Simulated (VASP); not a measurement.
AlN:

```
Al N
1.0
     3.09716    0.00000    0.00000
    -1.54858    2.68222    0.00000
     0.00000    0.00000   10.03394
Al N
4 4
Cartesian
  0.0000 0.0000 -0.0127
  0.0000 1.7881 2.5069
  0.0000 0.0000 5.0043
  1.5486 0.8941 7.5238
  0.0000 0.0000 1.8885
  0.0000 1.7881 4.3970
  0.0000 0.0000 6.9055
  1.5486 0.8941 9.4140
```

Base run:

- Program: VASP 6.6.1
- Functional: PBE0
- Potentials or basis: VASP PAW PBE potentials, release 64 (Al, N)
- Cutoff: 520 eV
- k mesh: 6 × 6 × 2
- Occupations: gaussian, width 0.01 eV
- Spin: no spin polarisation

Its results: band gap on the k mesh 6.06 eV (least direct gap 6.30 eV); pressure -0.8 GPa; largest force 0.006 eV/Å.

Question: The run is repeated on the same cell with these changes: functional from PBE0 to HSE06; further incar settings from ALGO = Normal; EDIFF = 1e-07; NBANDS = 26 to ALGO = Normal; EDIFF = 1e-06; NBANDS = 26. What comes out?

Answer: Band gap on the k mesh 5.31 eV (least direct gap 5.56 eV); pressure -0.8 GPa; largest force 0.007 eV/Å.

Caveats: the PAW data sets were made with another functional, which shifts forces and pressure a little.

A k mesh can miss the band edges.

Wall-clock times with 8 atoms in the input: PBE0 single point, 29 min; HSE06 single point, 29 min. They ran on one MPI rank of AMD EPYC 7R13 (Zen 3). Launch command: `mpirun -np 1 vasp_std > vasp.out`. Each time covers all that its run computed. The hosts were shared with other jobs, which can slow a run.
